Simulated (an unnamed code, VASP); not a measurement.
# Two plane-wave programs on Al3GaIr

```
CELL_PARAMETERS angstrom
4.21088 0.00000 0.00000
0.00000 4.21088 0.00000
0.00000 0.00000 4.21088
ATOMIC_POSITIONS crystal
Al 0.50000 0.00000 0.00000
Al 0.00000 0.50000 0.00000
Al 0.00000 0.00000 0.50000
Ga 0.50000 0.50000 0.50000
Ir 0.00000 0.00000 0.00000
```

Change from the starting cell: species swapped into the Lu3PbC type (Pm-3m, No. 221).

Alike in both runs: task relaxation of cell and atoms; functional PBE; k mesh 4 × 4 × 4; occupations gaussian, width 0.1 eV; no spin polarisation.

|  | VASP | unnamed code |
| --- | --- | --- |
| version | VASP 6.6.1 | unnamed code |
| potentials or method | VASP PAW PBE potentials, release 64 (Al, Ga_d, Ir) | scalar-relativistic, plane waves, PAW |
| plane-wave cutoff (eV) | 600 | 420 |
| valence electrons in the cell | 31 | 39 |

|  | VASP | unnamed code | unnamed code less VASP |
| --- | --- | --- | --- |
| gap on the k mesh at the Fermi level, each at its own relaxed structure (eV) | none | none | - |
| relaxed volume (Å³/atom) | 21.65 | 21.61 | -0.042 |
| relaxed length of the cell vector where the two differ most in proportion (Å) | 4.766 | 4.763 | -0.0031 |

A gap of «none» marks a metal or a gap that the smearing closes. VASP's potentials hold 31 valence electrons a cell and the unnamed code's 39, so a difference there can come from the potentials and not from the codes.

The k mesh is coarse, so the values compare programs but aren't converged. Neither program's run includes spin-orbit coupling. Noted on VASP's run: the volume moved by over 15 %.

Run times:

- unnamed code: 7.8 s of wall time on 1 thread of an Intel Xeon 6975P-C (Granite Rapids), started by `dft run input.yaml --threads 1 --pin off --max-ram 2560MiB --backend cpu --events-out ev --progress --plain --runs-dir out`.

Each run was timed once on a host shared with other jobs, which can slow it. The unnamed code's time covers its whole relaxation, of 8 steps. The unnamed code was a development build.
